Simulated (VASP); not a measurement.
# NaTmI4 (F-43m) in VASP: further runs, part 2 of 2

VASP 6.6.1. Earlier steps stand in the parts before.

### 4 Relaxation of cell and atoms, PBE

Contents of INCAR:

```
PREC = Accurate
ENCUT = 500
EDIFF = 1E-7
ISMEAR = 0
SIGMA = 0.1
LREAL = False
LASPH = True
NELM = 200
ALGO = Normal
ISIF = 3
LWAVE = False
LCHARG = False
GGA = PE
IBRION = 2
NSW = 100
EDIFFG = -0.01
GGA_COMPAT = False
NELMIN = 4
LMAXMIX = 6
```

Contents of KPOINTS:

```
Automatic mesh
0
Gamma
  8 8 8
```

Contents of POSCAR:

```
NaTmI4
1.0
    0.0000000000      4.9347983600      4.9347983600
    4.9347983600      0.0000000000      4.9347983600
    4.9347983600      4.9347983600      0.0000000000
Na Tm I
1 1 4
Direct
    0.2500000000      0.2500000000      0.2500000000
    0.0000000000      0.0000000000      0.0000000000
    0.6248739500      0.1253781600      0.6248739500
    0.6248739500      0.6248739500      0.1253781600
    0.6248739500      0.6248739500      0.6248739500
    0.1253781600      0.6248739500      0.6248739500
```

Potentials or basis: VASP PAW PBE potentials, release 64 (Na_pv, Tm_3, I), 4f in core.

Command:

```bash
> cat potpaw_PBE.64/Na_pv/POTCAR potpaw_PBE.64/Tm_3/POTCAR potpaw_PBE.64/I/POTCAR > POTCAR
> mpirun -np 1 vasp_std > vasp.out
```

OUTCAR:

```text
PREC = Accurate
   ENCUT = 500
   EDIFF = 1E-7
   ISMEAR = 0
   LREAL = False
   LASPH = True
   NELM = 200
   ISIF = 3
   GGA = PE
   IBRION = 2
   NSW = 100
   EDIFFG = -0.01
   NELMIN = 4

 ion  position               nearest neighbor table
   1  0.250  0.250  0.250-
   2  0.000  0.000  0.000-
   3  0.625  0.125  0.625-   4 3.49   5 3.49   6 3.49   6 3.49   4 3.49   5 3.49
   4  0.625  0.625  0.125-   3 3.49   5 3.49   6 3.49   3 3.49   6 3.49   5 3.49
   5  0.625  0.625  0.625-   3 3.49   4 3.49   6 3.49   6 3.49   3 3.49   4 3.49
   6  0.125  0.625  0.625-   3 3.49   4 3.49   5 3.49   3 3.49   4 3.49   5 3.49

  LATTYP: Found a face centered cubic cell.
 ALAT       =     9.8695967200

  Lattice vectors:

 A1 = (   0.0000000000,   4.9347983600,   4.9347983600)
 A2 = (   4.9347983600,   0.0000000000,   4.9347983600)
 A3 = (   4.9347983600,   4.9347983600,   0.0000000000)

Analysis of symmetry for initial positions (statically):
=====================================================================
 Subroutine PRICEL returns:
 Original cell was already a primitive cell.

 Routine SETGRP: Setting up the symmetry group for a
[... 183 lines left out ...]
  Direction    XX          YY          ZZ          XY          YZ          ZX
  --------------------------------------------------------------------------------------
  -------------------------------------------------------------------------------------
  Total        1.0541426      1.0541426      1.0541426      0.0000000      0.0000000     -0.0000000
  in kB        7.0270286      7.0270286      7.0270286      0.0000000      0.0000000     -0.0000000
  external PRESSURE =       7.0270286 kB  Pullay stress =       0.0000000 kB
[... 187 lines left out ...]
--------------------------------------- Ionic step        6  -------------------------------------------

 number of electron      44.0000014 magnetization

 Free energy of the ion-electron system (eV)
  ---------------------------------------------------
  ext. energy  EPLUGINS =         0.00000000
  ---------------------------------------------------
  free energy    TOTEN  =       -10.70916977 eV

  energy without entropy =      -10.64622554  energy(sigma->0) =      -10.67769765

 E-fermi :   2.9641     XC(G=0):  -7.8904

 val. band max:        2.9635951884   @ k =   0.1250   0.1250   0.0000
 cond. band min:       2.9669310670   @ k =  -0.3750   0.2500   0.0000
 fundamental gap:      0.0033358786
 Fermi energy:         2.9641124711

 k-point     1 :       0.0000    0.0000    0.0000
  band No.  band energies     occupation
      1     -25.5796      2.00000
      2     -25.5796      2.00000
      3     -25.5796      2.00000
      4     -22.8261      2.00000
      5     -22.8261      2.00000
      6     -22.8261      2.00000
[... 685 lines left out ...]
     25       3.7734      0.00000
     26       3.8369      0.00000

 [... further k-points ...]

------------------------ aborting loop because EDIFF is reached ----------------------------------------

  FORCE on cell =-STRESS in cart. coord.  units (eV):
  Direction    XX          YY          ZZ          XY          YZ          ZX
  --------------------------------------------------------------------------------------
  -------------------------------------------------------------------------------------
  Total        0.0012382      0.0012382      0.0012382      0.0000000      0.0000000      0.0000000
  in kB        0.0079021      0.0079021      0.0079021      0.0000000      0.0000000      0.0000000
  external PRESSURE =       0.0079021 kB  Pullay stress =       0.0000000 kB
[... 21 lines left out ...]
  FREE ENERGIE OF THE ION-ELECTRON SYSTEM (eV)
  ---------------------------------------------------
  free  energy   TOTEN  =       -10.7091697704 eV

  energy  without entropy=      -10.6462255374  energy(sigma->0) =      -10.67769765

 reached required accuracy - stopping structural energy minimisation
```

OSZICAR:

```text
N       E                     dE             d eps       ncg     rms          rms(c)
DAV:   1     0.365989925207E+03    0.36599E+03   -0.17497E+04  1516   0.141E+03
DAV:   2     0.413264490188E+02   -0.32466E+03   -0.32024E+03  1872   0.388E+02
DAV:   3    -0.897294817753E+01   -0.50299E+02   -0.48736E+02  2088   0.111E+02
[... 69 lines left out ...]
DAV:   3    -0.107091710657E+02    0.33250E-05   -0.24350E-05  2264   0.291E-02    0.102E-02
DAV:   4    -0.107091693570E+02    0.17086E-05   -0.56221E-06  2280   0.131E-02    0.423E-03
DAV:   5    -0.107091695315E+02   -0.17450E-06   -0.11232E-06  2294   0.518E-03    0.383E-03
DAV:   6    -0.107091696729E+02   -0.14137E-06   -0.10679E-07  1144   0.177E-03    0.214E-03
DAV:   7    -0.107091697704E+02   -0.97522E-07   -0.43913E-08   892   0.158E-03
   6 F= -.10709170E+02 E0= -.10677698E+02  d E =-.215025E-03
```

CONTCAR:

```text
NaTmI4
   1.00000000000000
     0.0000000000000000    5.0069401927072477    5.0069401927072477
     5.0069401927072477    0.0000000000000000    5.0069401927072477
     5.0069401927072477    5.0069401927072477   -0.0000000000000000
  Na              Tm              I
     1     1     4
Direct
     0.2500000000000000    0.2500000000000000    0.2500000000000000
     0.0000000000000000    0.0000000000000000    0.0000000000000000
     0.6254997619307726    0.1235007242076832    0.6254997619307726
     0.6254997619307726    0.6254997619307726    0.1235007242076832
     0.6254997619307726    0.6254997619307726    0.6254997619307726
     0.1235007242076832    0.6254997619307726    0.6254997619307726

  0.00000000E+00  0.00000000E+00  0.00000000E+00
  0.00000000E+00  0.00000000E+00  0.00000000E+00
  0.00000000E+00  0.00000000E+00  0.00000000E+00
  0.00000000E+00  0.00000000E+00  0.00000000E+00
  0.00000000E+00  0.00000000E+00  0.00000000E+00
  0.00000000E+00  0.00000000E+00  0.00000000E+00
```

Wall time 12 min (1 thread of AMD EPYC 9R45 (Zen 5), shared host); peak memory 0.5 GiB.

What came out:

```
Free energy                           : -10.7092 eV
Relaxed volume                        : 41.84 Å³/atom
Relaxed cell                          : a = 7.081 Å, b = 7.081 Å, c = 7.081 Å, α = 60.00°, β = 60.00°, γ = 60.00°
Space group after relaxing (to 0.1 Å) : F-43m (No. 216)
Energy gained by relaxing             : 4.1 meV/atom
Ionic steps                           : 6
Pressure after relaxing               : 0.0 GPa
Band gap on the k mesh                : zero (bands 22 and 23 overlap by 0.32 eV)
```

Forces on the atoms (eV/Å):
```
Na   0.000  0.000  0.000
Tm   0.000  0.000  0.000
I   -0.002  0.002 -0.002
I   -0.002 -0.002  0.002
I    0.002  0.002  0.002
I    0.002 -0.002 -0.002
```

The path:
```
step  energy change (eV)  largest force (eV/Å)  pressure (GPa)  volume (Å³)
   1              0.0000                0.0902            0.70       240.35
   2             -0.0199                0.0538            0.27       246.51
   3             -0.0242                0.0291           -0.03       251.45
   4             -0.0242                0.0301           -0.01       251.22
   5             -0.0243                0.0156           -0.01       251.13
   6             -0.0244                0.0028            0.00       251.04
```

Final structure:
```
CELL_PARAMETERS angstrom
0.00000 5.00694 5.00694
5.00694 0.00000 5.00694
5.00694 5.00694 0.00000
ATOMIC_POSITIONS crystal
Na 0.25000 0.25000 0.25000
Tm 0.00000 0.00000 0.00000
I 0.62550 0.12350 0.62550
I 0.62550 0.62550 0.12350
I 0.62550 0.62550 0.62550
I 0.12350 0.62550 0.62550
```

Caveat: spin-orbit coupling is left out, which moves the levels of the heavy elements; the 4f electrons are frozen in the core, so they carry no moment and show no levels; the run has no spin polarisation. Spin polarisation is off, so any magnetic state and its effect on volume and gap are missing.

### 5 Overview

| task | cell | k mesh | gap on the mesh (eV) | pressure (GPa) |
| --- | --- | --- | --- | --- |
| single point | a = 6.979 Å, angles 60.0°, 6 atoms | 4 × 4 × 4 | none | 0.7 |
| single point | a = 7.079 Å, angles 60.0°, 6 atoms | 8 × 8 × 8 | none | 0.0 |
| relaxation of cell and atoms | relaxed from a = 6.979 Å, angles 60.0°, 6 atoms | 8 × 8 × 8 | none | 0.0 |

Alike in all rows: level PBE; potentials or basis VASP PAW PBE potentials, release 64 (Na_pv, Tm_3, I), 4f in core; no spin polarisation; cutoff (eV) 500; smearing gaussian 0.1 eV.

Caveats: spin-orbit coupling is left out, which moves the levels of the heavy elements; the 4f electrons are frozen in the core, so they carry no moment and show no levels; the run has no spin polarisation.

Absolute energies hang on the potentials; compare differences alone.
